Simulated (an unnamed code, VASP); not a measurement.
## Two plane-wave programs on Al3Cu

```xyz
4
Lattice="3.8891 -0.1945 0.0000 -0.1945 3.8891 0.0000 0.0000 0.0000 3.8891" Properties=species:S:1:pos:R:3 pbc="T T T"
Al   -0.0972    1.9446    1.9446
Al    1.9446   -0.0972    1.9446
Al    1.8473    1.8473    0.0000
Cu    0.0000    0.0000    0.0000
```

Change from the starting cell: strain -0.1000 x Voigt [0, 0, 0, 0, 0, 1], atoms carried along.

Alike in both runs: task single point; functional r2SCAN; k mesh 12 × 12 × 12; occupations gaussian, width 0.15 eV; no spin polarisation.

|  | VASP | unnamed code |
| --- | --- | --- |
| version | VASP 6.6.1 | unnamed code |
| potentials or method | VASP PAW PBE potentials, release 64 (Al, Cu) | scalar-relativistic, plane waves, PAW |
| plane-wave cutoff (eV) | 520 | 500 |
| valence electrons in the cell | 20 | 28 |

|  | VASP | unnamed code | unnamed code less VASP |
| --- | --- | --- | --- |
| gap on the k mesh at the Fermi level (eV) | none | none | - |
| pressure (GPa) | 0.9 | 1.1 | +0.15 |
| traceless stress, the component that is largest in VASP (GPa) | 3.85 | 3.84 | -0.010 |

VASP's potentials were made for PBE, not for r2SCAN. A gap of «none» marks a metal or a gap that the smearing closes. The functional is the same, so the differences come from potentials, cutoffs and numerics. VASP's potentials hold 20 valence electrons a cell and the unnamed code's 28, so a difference there can come from the potentials and not from the codes.

Run times:

|  | VASP | unnamed code |
| --- | --- | --- |
| wall time | not given | 82 s |
| run on | 1 core | 1 thread |
| processor | Intel Xeon 8259CL | Intel Xeon at 2.5 GHz (Skylake/Cascade Lake) |
| launch command | `mpirun -np 1 vasp_std > vasp.out` | `dft run input.yaml --threads 1 --pin off --max-ram 2560MiB --backend cpu --events-out ev --progress --plain --runs-dir out` |

Each run was timed once on a shared host, so it is rough. A time includes anything else that the run computed. The unnamed code was a development build.
